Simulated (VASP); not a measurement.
TaSe2, 3 atoms in the cell. The cell holds a slab with vacuum, 3 atoms: a = 3.438 Å, b = 3.439 Å, c = 21.328 Å, α = 90.00°, β = 90.00°, γ = 119.99°. 

```yaml
Program: VASP 6.6.1
Task: single point
Functional: PBE
Dispersion: D3(BJ)
Potentials_or_basis: VASP PAW PBE potentials, release 64 (Se, Ta_pv)
Cutoff: 400 eV
k_mesh: 11 × 11 × 1
Occupations: gaussian, width 0.05 eV
Spin: no spin polarisation
Dipole_correction: yes
Further_INCAR_settings: ALGO = Normal; EDIFF = 1e-06; NBANDS = 18; NELMDL = -8
```

Potentials or basis: VASP PAW PBE potentials, release 64 (Se, Ta_pv).

Launch:

```console
$ cat potpaw_PBE.64/Se/POTCAR potpaw_PBE.64/Ta_pv/POTCAR > POTCAR
$ mpirun -np 1 vasp_std > vasp.out
```

Hardware: 1 thread of Intel Xeon 8481C, with other jobs on the host.

Q: Estimate the wall time of this run.

A: It took 2.3 min on 1 thread of Intel Xeon 8481C, on a shared host, peak memory 0.32 GiB. Counts: scf iterations 25, k points 36.
